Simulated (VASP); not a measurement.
# TiGeSe3 (P6_3/mmc) in VASP: single point with PBEsol

Aim: the single point of TiGeSe3 with PBEsol.

Everything below comes from runs of VASP 6.6.1. Logs are shortened: lines on timing, memory, paths and dates and some standing lists are left out, and cuts for length are marked.

## (1) The cell of the first run

The structure is hexagonal, space group P6_3/mmc (No. 194). The conventional cell has a = 7.497 Å, b = 7.497 Å, c = 4.403 Å, α = 90.00°, β = 90.00°, γ = 120.00°. Ti (site symmetry -6m2) has 6 Se at 2.76 Å within 3.6 Å. Ge (site symmetry -3m) has 2 Ge at 2.20 Å and 6 Se at 2.88 Å within 2.9 Å. Within 3.6 Å of Se (site symmetry mm2) lie 2 Ti at 2.76 Å and 6 Se at 2.88 to 3.46 Å and 2 Ge at 2.88 Å.

## (2) Single point, PBEsol

INCAR

```
PREC = Accurate
ENCUT = 520
EDIFF = 1E-6
ISMEAR = -1
SIGMA = 0.03
LREAL = False
LASPH = True
NELM = 80
ALGO = Normal
ISIF = 2
LWAVE = False
LCHARG = False
GGA = PS
NBANDS = 55
```

KPOINTS

```
Automatic mesh
0
Gamma
  6 6 6
```

POSCAR

```
TiGeSe3
1.0
    7.4965525416      0.0000000000      0.0000000000
   -3.7482762708      6.4922049418      0.0000000000
    0.0000000000      0.0000000000      4.4031862157
Ti Ge Se
2 2 6
Direct
    0.6666666667      0.3333333333      0.2500000000
    0.3333333333      0.6666666667      0.7500000000
    0.0000000000      0.0000000000      0.5000000000
    0.0000000000      0.0000000000      0.0000000000
    0.4106695594      0.2053347797      0.7500000000
    0.5893304406      0.7946652203      0.2500000000
    0.7946652203      0.2053347797      0.7500000000
    0.2053347797      0.7946652203      0.2500000000
    0.7946652203      0.5893304406      0.7500000000
    0.2053347797      0.4106695594      0.2500000000
```

Potentials or basis: VASP PAW PBE potentials, release 64 (Ti_sv, Ge_d, Se).

On the command line:

```sh
$ cat potpaw_PBE.64/Ti_sv/POTCAR potpaw_PBE.64/Ge_d/POTCAR potpaw_PBE.64/Se/POTCAR > POTCAR
$ mpirun -np 1 vasp_std > vasp.out
```

OUTCAR:

```text
PREC = Accurate
   ENCUT = 520
   EDIFF = 1E-6
   ISMEAR = -1
   LREAL = False
   LASPH = True
   NELM = 80
   ISIF = 2
   GGA = PS

 ion  position               nearest neighbor table
   1  0.667  0.333  0.250-   7 2.76   7 2.76   9 2.76   9 2.76   5 2.76   5 2.76
   2  0.333  0.667  0.750-   8 2.76   8 2.76  10 2.76  10 2.76   6 2.76   6 2.76
   3  0.000  0.000  0.500-   4 2.20   4 2.20
   4  0.000  0.000  0.000-   3 2.20   3 2.20
   5  0.411  0.205  0.750-   1 2.76   1 2.76
   6  0.589  0.795  0.250-   2 2.76   2 2.76
   7  0.795  0.205  0.750-   1 2.76   1 2.76
   8  0.205  0.795  0.250-   2 2.76   2 2.76
   9  0.795  0.589  0.750-   1 2.76   1 2.76
  10  0.205  0.411  0.250-   2 2.76   2 2.76

  LATTYP: Found a hexagonal cell.
 ALAT       =     7.4965525416
 C/A-ratio  =     0.5873614827

  Lattice vectors:

 A1 = (   7.4965525416,   0.0000000000,   0.0000000000)
 A2 = (  -3.7482762708,   6.4922049418,   0.0000000000)
 A3 = (   0.0000000000,   0.0000000000,   4.4031862157)

Analysis of symmetry for initial positions (statically):
=====================================================================
 Subroutine PRICEL returns:
 Original cell was already a primitive cell.

 Routine SETGRP: Setting up the symmetry group for a
 hexagonal supercell.

 Subroutine GETGRP returns: Found 24 space group operations
 (whereof 12 operations were pure point group operations)
 out of a pool of 24 trial point group operations.

The static configuration has the point symmetry D_3d.
 The point group associated with its full space group is D_6h.

Analysis of symmetry for dynamics (positions and initial velocities):
=====================================================================
 Subroutine PRICEL returns:
 Original cell was already a primitive cell.

 Routine SETGRP: Setting up the symmetry group for a
 hexagonal supercell.

 Subroutine GETGRP returns: Found 24 space group operations
 (whereof 12 operations were pure point group operations)
 out of a pool of 24 trial point group operations.

The dynamic configuration has the point symmetry D_3d.
 The point group associated with its full space group is D_6h.

 Subroutine INISYM returns: Found 24 space group operations
 (whereof 12 operations are pure point group operations),
 and found     1 'primitive' translations

----------------------------------------------------------------------------------------

                                     Primitive cell

  volume of cell :     214.2994

  direct lattice vectors                    reciprocal lattice vectors
     7.496552542  0.000000000  0.000000000     0.133394650  0.077015437  0.000000000
    -3.748276271  6.492204942  0.000000000     0.000000000  0.154030874  0.000000000
     0.000000000  0.000000000  4.403186216     0.000000000  0.000000000  0.227108269

  length of vectors
     7.496552542  7.496552542  4.403186216     0.154030874  0.154030874  0.227108269

  position of ions in fractional coordinates (direct lattice)
     0.666666667  0.333333333  0.250000000
     0.333333333  0.666666667  0.750000000
     0.000000000  0.000000000  0.500000000
     0.000000000  0.000000000  0.000000000
     0.410669559  0.205334780  0.750000000
     0.589330441  0.794665220  0.250000000
     0.794665220  0.205334780  0.750000000
     0.205334780  0.794665220  0.250000000
     0.794665220  0.589330441  0.750000000
     0.205334780  0.410669559  0.250000000

  ion indices of the primitive-cell ions
   primitive index   ion index
                 1           1
                 2           2
                 3           3
                 4           4
                 5           5
                 6           6
                 7           7
                 8           8
                 9           9
                10          10

----------------------------------------------------------------------------------------

 KPOINTS: Automatic mesh

Automatic generation of k-mesh.
 Grid dimensions read from file:
 generate k-points for:    6    6    6

 Generating k-lattice:

  Cartesian coordinates                     Fractional coordinates (reciprocal lattice)
     0.022232442  0.012835906  0.000000000     0.166666667  0.000000000  0.000000000
     0.000000000  0.025671812  0.000000000     0.000000000  0.166666667  0.000000000
     0.000000000  0.000000000  0.037851378     0.000000000  0.000000000  0.166666667

  Length of vectors
     0.025671812  0.025671812  0.037851378

  Shift w.r.t. Gamma in fractional coordinates (k-lattice)
     0.000000000  0.000000000  0.000000000

 Subroutine IBZKPT returns following result:
 ===========================================

 Found     28 irreducible k-points:

 Following reciprocal coordinates:
            Coordinates               Weight
  0.000000  0.000000  0.000000      1.000000
  0.166667  0.000000  0.000000      6.000000
  0.333333 -0.000000  0.000000      6.000000
  0.500000  0.000000  0.000000      3.000000
  0.166667  0.166667  0.000000      6.000000
  0.333333  0.166667  0.000000     12.000000
[... 16 lines left out ...]
  0.166667  0.000000  0.500000      6.000000
  0.333333 -0.000000  0.500000      6.000000
 [... further k-points ...]
   k-points           NKPTS =     28   k-points in BZ     NKDIM =     28   number of bands    NBANDS=     55
   number of dos      NEDOS =    301   number of ions     NIONS =     10
   total plane-waves  NPLWV = 112896
   dimension x,y,z NGX =    56 NGY =   56 NGZ =   36
   dimension x,y,z NGXF=   112 NGYF=  112 NGZF=   72
   ions per type =               2   2   6
   NGX,Y,Z   is equivalent  to a cutoff of  12.42, 12.42, 13.59 a.u.
   NGXF,Y,Z  is equivalent  to a cutoff of  24.84, 24.84, 27.18 a.u.
 SYSTEM =  unknown system
   PREC   = accura    normal or accurate (medium, high low for compatibility)
   ISTART =      0    job   : 0-new  1-cont  2-samecut
   ICHARG =      2    charge: 1-file 2-atom 10-const
   ISPIN  =      1    spin polarized calculation?
   LNONCOLLINEAR =      F non collinear calculations
   LSORBIT =      F    spin-orbit coupling
   LASPH  =      T    aspherical Exc in radial PAW
   ENCUT  =  520.0 eV  38.22 Ry    6.18 a.u.  13.94 13.94  8.19*2*pi/ulx,y,z
   NELM   =     80;   NELMIN=  2; NELMDL= -5     # of ELM steps
   EDIFF  = 0.1E-05   stopping-criterion for ELM
   LREAL  =      F    real-space projection
[... 7 lines left out ...]
   TEBEG  =    0.0;   TEEND  =   0.0 temperature during run
   PSTRESS=    0.0 pullay stress
   NELECT =      88.0000    total number of electrons
   NUPDOWN=      -1.0000    fix difference up-down
   EMIN   =  10.00;   EMAX   =-10.00  energy-range for DOS
   EFERMI =   0.00;   METHOD = LEGACY
   ISMEAR =    -1;   SIGMA  =   0.03  broadening in eV -4-tet -1-fermi 0-gaus
   EFERMI_NEDOS =   21; number of points for ismear=-14 and -15
   IALGO  =     38    algorithm
   IMIX   =      4    mixing-type and parameters
     AMIX     =   0.40;   BMIX     =  1.00
     AMIX_MAG =   1.60;   BMIX_MAG =  1.00
  volume/ion in A,a.u.               =      21.43       144.62
  Fermi-wavevector in a.u.,A,eV,Ry     =   1.216827  2.299469 20.145704  1.480667
  Thomas-Fermi vector in A             =   2.352168
   LORBIT       =      0    0 simple, 1 ext, 2 COOP (PROOUT), +10 PAW based schemes
   GGA     = PS    functional components
   LHFCALC =     F    Hartree Fock is set to
   AEXX    =    0.0000 exact exchange contribution
   IVDW    =     0    specifies the selected vdW correction
   LEPSILON=     F    determine dielectric tensor
   LRPA    =     F    only Hartree local field effects (RPA)
 non-spin polarized calculation
  energy-cutoff  :      520.00
  volume of cell :      214.30
 maximum number of plane-waves:      5792
 NGX is ok and might be reduce to    56

 number of electron      88.0000035 magnetization

 Free energy of the ion-electron system (eV)
  ---------------------------------------------------
  ext. energy  EPLUGINS =         0.00000000
  ---------------------------------------------------
  free energy    TOTEN  =       -49.27656213 eV

  energy without entropy =      -49.25030478  energy(sigma->0) =      -49.26343346

 E-fermi :   5.4723     XC(G=0): -10.3632

 val. band max:        5.4624830576   @ k =   0.3333   0.1667   0.1667
 cond. band min:       5.4828586243   @ k =   0.5000   0.0000   0.3333
 fundamental gap:      0.0203755667
 Fermi energy:         5.4722864893

 k-point     1 :       0.0000    0.0000    0.0000
  band No.  band energies     occupation
      1     -52.3833      2.00000
      2     -52.3833      2.00000
      3     -28.7813      2.00000
      4     -28.7813      2.00000
      5     -28.7803      2.00000
      6     -28.7803      2.00000
[... 47 lines left out ...]
     54       7.5425      0.00000
     55       7.5428      0.00000

 k-point     2 :       0.1667    0.0000    0.0000
  band No.  band energies     occupation
      1     -52.3833      2.00000
      2     -52.3833      2.00000
      3     -28.7813      2.00000
      4     -28.7813      2.00000
      5     -28.7804      2.00000
      6     -28.7803      2.00000
[... 47 lines left out ...]
     54       7.5133      0.00000
     55       7.7037      0.00000

 k-point     3 :       0.3333   -0.0000    0.0000
  band No.  band energies     occupation
      1     -52.3833      2.00000
      2     -52.3833      2.00000
      3     -28.7814      2.00000
      4     -28.7812      2.00000
      5     -28.7805      2.00000
      6     -28.7803      2.00000
[... 1152 lines left out ...]
 k-point    23 :       0.1667    0.0000    0.5000
  band No.  band energies     occupation
      1     -52.3831      2.00000
      2     -52.3831      2.00000
      3     -28.7799      2.00000
      4     -28.7799      2.00000
      5     -28.7799      2.00000
      6     -28.7799      2.00000
[... 47 lines left out ...]
     54       6.5257      0.00000
     55       8.3166      0.00000

 k-point    24 :       0.3333   -0.0000    0.5000
  band No.  band energies     occupation
      1     -52.3831      2.00000
      2     -52.3831      2.00000
      3     -28.7799      2.00000
      4     -28.7799      2.00000
      5     -28.7799      2.00000
      6     -28.7799      2.00000
[... 47 lines left out ...]
     54       6.4710      0.00000
     55       7.9477      0.00000

 [... further k-points ...]

------------------------ aborting loop because EDIFF is reached ----------------------------------------

  FORCE on cell =-STRESS in cart. coord.  units (eV):
  Direction    XX          YY          ZZ          XY          YZ          ZX
  --------------------------------------------------------------------------------------
  -------------------------------------------------------------------------------------
  Total        0.1220592      0.1220592      0.1017335      0.0000000      0.0000000      0.0000000
  in kB        0.9125576      0.9125576      0.7605957      0.0000000      0.0000000      0.0000000
  external PRESSURE =       0.8619036 kB  Pullay stress =       0.0000000 kB

 VOLUME and BASIS-vectors are now :
 -----------------------------------------------------------------------------
  energy-cutoff  :      520.00
  volume of cell :      214.30
      direct lattice vectors                 reciprocal lattice vectors
     7.496552542  0.000000000  0.000000000     0.133394650  0.077015437  0.000000000
    -3.748276271  6.492204942  0.000000000     0.000000000  0.154030874  0.000000000
     0.000000000  0.000000000  4.403186216     0.000000000  0.000000000  0.227108269

 POSITION                                       TOTAL-FORCE (eV/Angst)
 -----------------------------------------------------------------------------------
      3.74828      2.16407      1.10080        -0.000000     -0.000000     -0.000000
     -0.00000      4.32814      3.30239        -0.000000      0.000000     -0.000000
      0.00000      0.00000      2.20159        -0.000000      0.000000     -0.000000
      0.00000      0.00000      0.00000        -0.000000      0.000000     -0.000000
      2.30895      1.33308      3.30239        -0.003064     -0.001769     -0.000000
      1.43932      5.15913      1.10080         0.003064      0.001769     -0.000000
      5.18760      1.33308      3.30239         0.003064     -0.001769      0.000000
     -1.43932      5.15913      1.10080        -0.003064      0.001769     -0.000000
      3.74828      3.82605      3.30239         0.000000      0.003539      0.000000
      0.00000      2.66615      1.10080        -0.000000     -0.003539      0.000000
 -----------------------------------------------------------------------------------
    total drift:                               -0.000001      0.000001     -0.000000

  FREE ENERGIE OF THE ION-ELECTRON SYSTEM (eV)
  ---------------------------------------------------
  free  energy   TOTEN  =       -49.2765621322 eV

  energy  without entropy=      -49.2503047825  energy(sigma->0) =      -49.26343346
```

Run time: 8 min. Hardware: 1 thread of Intel Xeon (Emerald Rapids), shared host; peak memory 0.51 GiB.

What came out:

* Free energy: -49.2766 eV
* Pressure: 0.1 GPa
* Largest force: 0.004 eV/Å
* Band gap on the k mesh: zero (bands 44 and 45 overlap by 0.33 eV)

Forces on the atoms (eV/Å):
```
Ti   0.000  0.000  0.000
Ti   0.000  0.000  0.000
Ge   0.000  0.000  0.000
Ge   0.000  0.000  0.000
Se  -0.003 -0.002  0.000
Se   0.003  0.002  0.000
Se   0.003 -0.002  0.000
Se  -0.003  0.002  0.000
Se   0.000  0.004  0.000
Se   0.000 -0.004  0.000
```

Levels at points of the mesh, in eV from the Fermi level:
```csv
k point,band 42,band 43,band 44,band 45,band 46,band 47
"(0.00, 0.00, 0.00)",-1.37,-1.07,-1.07,0.24,0.24,0.29
"(0.50, 0.00, 0.00)",-0.53,-0.44,-0.16,-0.03,0.08,0.29
"(0.00, 0.00, 0.50)",-1.51,-0.61,-0.61,0.06,0.06,0.40
"(0.50, 0.00, 0.50)",-0.81,0.13,0.13,0.19,0.19,0.67
```

Caveat: the PAW data sets were made with another functional, which shifts forces and pressure a little.

The gap in the log of VASP goes by the Fermi energy; the results here count the filled bands.